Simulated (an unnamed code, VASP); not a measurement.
**CsBr in VASP and in the unnamed code**

```
Cs Br
1.0
     4.34565    0.05782   -0.00766
     0.05782    4.30868    0.03060
    -0.00766    0.03060    4.21312
Cs Br
1 1
Direct
  0.01938 0.00119 0.99537
  0.51303 0.50783 0.50345
```

Alike in both runs: task single point; functional LDA; k mesh 3 × 3 × 3; no spin polarisation.

|  | VASP | unnamed code |
| --- | --- | --- |
| version | VASP 6.6.1 | unnamed code |
| potentials or method | VASP PAW LDA potentials, release 64 (Cs_sv, Br), cutoff 500 eV | plane waves, PAW |
| occupations | gaussian, width 0.01 eV | fixed |
| valence electrons in the cell | 16 | 16 |

|  | VASP | unnamed code | unnamed code less VASP |
| --- | --- | --- | --- |
| gap on the k mesh at the Fermi level (eV) | 4.05 | 4.04 | -0.008 |

LDA's correlation is that of Perdew and Zunger in VASP and of Perdew and Wang (1992) in the unnamed code.

The k mesh is coarse, so the values compare programs but aren't converged. Neither program's run includes spin-orbit coupling.
